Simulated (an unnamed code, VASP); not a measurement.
**Cu in VASP and in the unnamed code**

File INCAR:

```
  ALGO = Fast
  EDIFF = 1E-7
  ENCUT = 520
  GGA = PS
  ISIF = 2
  ISMEAR = 0
  LASPH = True
  LCHARG = False
  LREAL = False
  LWAVE = False
  NBANDS = 18
  NELM = 80
  PREC = Accurate
  SIGMA = 0.15
```

File KPOINTS:

```
k-points
0
Gamma
  30 30 14
```

File POSCAR:

```
Cu
1.0
    2.6466205772      0.0000000000      0.0000000000
   -1.3233102886      2.2920406540      0.0000000000
    0.0000000000      0.0000000000      4.3223494333
Cu
2
Direct
    0.3333333333      0.6666666667      0.2500000000
    0.6666666667      0.3333333333      0.7500000000
```

Input for the unnamed code:

```yaml
crystal:
  lattice:
    - [2.6466205772, 0.0, 0.0]
    - [-1.3233102886, 2.292040654, 0.0]
    - [0.0, 0.0, 4.3223494333]
  atoms:
    - { symbol: Cu, position: [0.3333333333, 0.6666666667, 0.25] }
    - { symbol: Cu, position: [0.6666666667, 0.3333333333, 0.75] }
basis:
  ecutwfc: 420
kpoints:
  mp_grid: { grid: [30, 30, 14] }
hamiltonian:
  xc: pbesol
scf:
  occupations: { method: gaussian, width: 0.15 }
output:
  forces: true
  stress: true
  eigenvalues: true
```

Change from the starting cell: strain +0.050 along x and y, +0.050 along z, atoms carried along.

Alike in both runs: task single point; functional PBEsol; k mesh 30 × 30 × 14; occupations gaussian, width 0.15 eV; no spin polarisation.

|  | VASP | unnamed code |
| --- | --- | --- |
| version | VASP 6.6.1 | unnamed code |
| potentials or method | VASP PAW PBE potentials, release 64 (Cu) | scalar-relativistic, plane waves, PAW |
| plane-wave cutoff (eV) | 520 | 420 |
| valence electrons in the cell | 22 | 38 |

```csv
,VASP,unnamed code,unnamed code less VASP
gap on the k mesh at the Fermi level (eV),none,none,-
pressure (GPa),-16.2,-16.9,-0.76
"traceless stress, the component that is largest in VASP (GPa)",0.51,0.52,+0.016
```

VASP's potentials were made for PBE, not for PBEsol. A gap of «none» marks a metal or a gap that the smearing closes. The functional is the same, so the differences come from potentials, cutoffs and numerics. VASP's potentials hold 22 valence electrons a cell and the unnamed code's 38, so a difference there can come from the potentials and not from the codes.

Run times:

- unnamed code: 22 s of wall time on 2 threads of an Intel Xeon at 2.5 GHz (Skylake/Cascade Lake), started by `dft run input.yaml --threads 2 --pin off --max-ram 5120MiB --backend cpu --events-out ev --progress --plain --runs-dir out`.

Each run was timed once on a shared host, so it is rough. A run may also have computed things that aren't shown. The unnamed code was a development build. These times show the scale of the cost.
